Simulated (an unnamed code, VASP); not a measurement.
**Two plane-wave programs on GaN**

```
Ga N
1.0
     3.12732   -0.02056   -0.00591
    -1.58147    2.80511    0.05057
    -0.00961    0.08932    5.14314
Ga N
2 2
Direct
  0.32558 0.66241 0.00329
  0.66636 0.32829 0.49662
  0.34044 0.66829 0.37488
  0.67020 0.33020 0.87089
```

Alike in both runs: task single point; functional r2SCAN; k mesh 6 × 6 × 4; no spin polarisation.

|  | VASP | unnamed code |
| --- | --- | --- |
| version | VASP 6.6.1 | unnamed code |
| potentials or method | VASP PAW PBE potentials, release 64 (Ga_d, N_h), cutoff 1460 eV | plane waves, PAW |
| occupations | gaussian, width 0.01 eV | fixed |
| valence electrons in the cell | 36 | 36 |

|  | VASP | unnamed code | unnamed code less VASP |
| --- | --- | --- | --- |
| pressure (GPa) | 3.9 | 2.7 | -1.23 |
| traceless stress, the component that is largest in VASP (GPa) | -6.32 | -6.26 | +0.051 |
| rms of the force components (eV/Å) | 0.382 | 0.376 | -0.0068 |

VASP's potentials were made for PBE, not for r2SCAN. Atom by atom the forces differ by 0.008 eV/Å (rms over components). The unnamed code's warnings: stress scf threshold loose.
